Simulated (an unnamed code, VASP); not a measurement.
## Two plane-wave programs on Zr2SeS2

The input INCAR:

```
PREC = Accurate
ENCUT = 600
EDIFF = 1E-6
ISMEAR = 0
SIGMA = 0.1
LREAL = False
LASPH = True
NELM = 100
ALGO = Normal
ISIF = 3
LWAVE = False
LCHARG = False
GGA = PE
IBRION = 2
NSW = 90
EDIFFG = -0.04
```

The input KPOINTS:

```
regular mesh
0
Gamma
  6 6 6
```

POSCAR

```
Zr2SeS2
1.0
    4.9702430300      0.0000000000      0.0000000000
   -2.4851215100      4.3043567300      0.0000000000
    0.0000000000      0.0000000000      3.4608553100
Zr Se S
2 1 2
Direct
    0.3333333300      0.6666666700      0.5000000000
    0.6666666700      0.3333333300      0.5000000000
    0.0000000000      0.0000000000      0.0000000000
    0.3333333300      0.6666666700      0.0000000000
    0.6666666700      0.3333333300      0.0000000000
```

Input for the unnamed code:

```yaml
crystal:
  lattice:
    - [4.97024303, 0.0, 0.0]
    - [-2.48512151, 4.30435673, 0.0]
    - [0.0, 0.0, 3.46085531]
  atoms:
    - { symbol: Zr, position: [0.33333333, 0.66666667, 0.5] }
    - { symbol: Zr, position: [0.66666667, 0.33333333, 0.5] }
    - { symbol: Se, position: [0.0, 0.0, 0.0] }
    - { symbol: S, position: [0.33333333, 0.66666667, 0.0] }
    - { symbol: S, position: [0.66666667, 0.33333333, 0.0] }
basis:
  ecutwfc: 420
kpoints:
  mp_grid: { grid: [6, 6, 6] }
hamiltonian:
  xc: pbe
scf:
  occupations: { method: gaussian, width: 0.1 }
  lower_state_search: "off"
output:
  forces: true
  stress: true
  eigenvalues: true
relax:
  adjacent_minimum: "off"
  f_tol: 0.04
  max_steps: 70
  cell: { stress_tol: 0.4 }
```

Alike in both runs: task relaxation of cell and atoms; functional PBE; k mesh 6 × 6 × 6; occupations gaussian, width 0.1 eV; no spin polarisation.

|  | VASP | unnamed code |
| --- | --- | --- |
| version | VASP 6.6.1 | unnamed code |
| potentials or method | VASP PAW PBE potentials, release 64 (Zr_sv, Se, S), cutoff 600 eV | scalar-relativistic, plane waves, PAW |
| valence electrons in the cell | 42 | 52 |

The unnamed code gave:

- gap on the k mesh at the Fermi level, each at its own relaxed structure (eV): none
- relaxed volume (Å³/atom): 25.60
- relaxed cell length with the largest relative difference (Å): 4.849

Task: Which values does VASP return?

Result: gap on the k mesh at the Fermi level, each at its own relaxed structure (eV): none; relaxed volume (Å³/atom): 25.60; relaxed cell length with the largest relative difference (Å): 4.846.

A gap of «none» marks a metal or a gap that the smearing closes. VASP's potentials hold 42 valence electrons a cell and the unnamed code's 52, so a difference there can come from the potentials and not from the codes.

Noted on VASP's run: the volume moved by over 15 %.

How long it took:

- unnamed code: 148 s of wall time on 1 thread of an Intel Xeon at 2.5 GHz (Skylake/Cascade Lake), started by `dft run input.yaml --threads 1 --pin off --max-ram 2560MiB --backend cpu --events-out ev --progress --plain --runs-dir out`.

Each time is that of a single run on a host shared with other jobs, which can slow it. The unnamed code's time covers its whole relaxation, of 14 steps. The unnamed code was a development build.
